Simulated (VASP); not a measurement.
Wanted: the native input for a VASP 6.6.1 run.

- Task: single point
- Functional: LDA
- Potentials or basis: VASP PAW LDA potentials, release 64 (S)
- Cutoff: 520 eV
- k mesh: 4 × 4 × 4
- Occupations: gaussian, width 0.05 eV
- Spin: no spin polarisation
- Dipole correction: no
- Further INCAR settings: LREAL = Auto; ALGO = Normal; EDIFF = 1e-06; NBANDS = 118

The structure of S lies in POSCAR:

```
S
1.0
    0.0000000000      6.1236157621     11.7634128599
    4.9842758429      0.0000000000     11.7634128599
    4.9842758429      6.1236157621      0.0000000000
S
32
Direct
    0.0776478112      0.2809614649      0.2582418971
    0.3831488269      0.2582418971      0.2809614649
    0.2582418971      0.3831488269      0.0776478112
    0.2809614649      0.0776478112      0.3831488269
    0.1723521888      0.9690385351      0.9917581029
    0.8668511731      0.9917581029      0.9690385351
    0.9917581029      0.8668511731      0.1723521888
    0.9690385351      0.1723521888      0.8668511731
    0.3136753681      0.4382581790      0.4109140524
    0.8371524005      0.4109140524      0.4382581790
    0.4109140524      0.8371524005      0.3136753681
    0.4382581790      0.3136753681      0.8371524005
    0.9363246319      0.8117418210      0.8390859476
    0.4128475995      0.8390859476      0.8117418210
    0.8390859476      0.4128475995      0.9363246319
    0.8117418210      0.9363246319      0.4128475995
    0.5218333585      0.3812561725      0.3062314059
    0.7906790631      0.3062314059      0.3812561725
    0.3062314059      0.7906790631      0.5218333585
    0.3812561725      0.5218333585      0.7906790631
    0.7281666415      0.8687438275      0.9437685941
    0.4593209369      0.9437685941      0.8687438275
    0.9437685941      0.4593209369      0.7281666415
    0.8687438275      0.7281666415      0.4593209369
    0.4510504613      0.5645798982      0.1214354301
    0.8629342104      0.1214354301      0.5645798982
    0.1214354301      0.8629342104      0.4510504613
    0.5645798982      0.4510504613      0.8629342104
    0.7989495387      0.6854201018      0.1285645699
    0.3870657896      0.1285645699      0.6854201018
    0.1285645699      0.3870657896      0.7989495387
    0.6854201018      0.7989495387      0.3870657896
```

These files were run (other wordings do the same):

INCAR

```
SYSTEM = S
  PREC = Accurate
  ENCUT = 520
  EDIFF = 1E-6
  ISMEAR = 0
  SIGMA = 0.05
  LREAL = Auto
  LASPH = .True.
  NELM = 100
  ALGO = Normal
  ISIF = 2
  LWAVE = .False.
  LCHARG = .False.
  GGA = CA
  NBANDS = 118
  LUSENCCL = .False.
```

KPOINTS

```
regular mesh
0
Gamma
  4 4 4
  0 0 0
```

Potentials or basis: VASP PAW LDA potentials, release 64 (S).

Command:

```bash
$ cat potpaw_LDA.64/S/POTCAR > POTCAR
$ mpirun -np 1 vasp_std > vasp.out
```

Results of the run:

The pressure is -0.5 GPa. The largest force is 0.125 eV/Å and the band gap on the k mesh is 1.64 eV (least direct gap 1.86 eV).

It took 98 s on 1 × NVIDIA H100 80GB with 1 thread of Intel Xeon 8481C (shared host), peak memory 2.1 GiB.
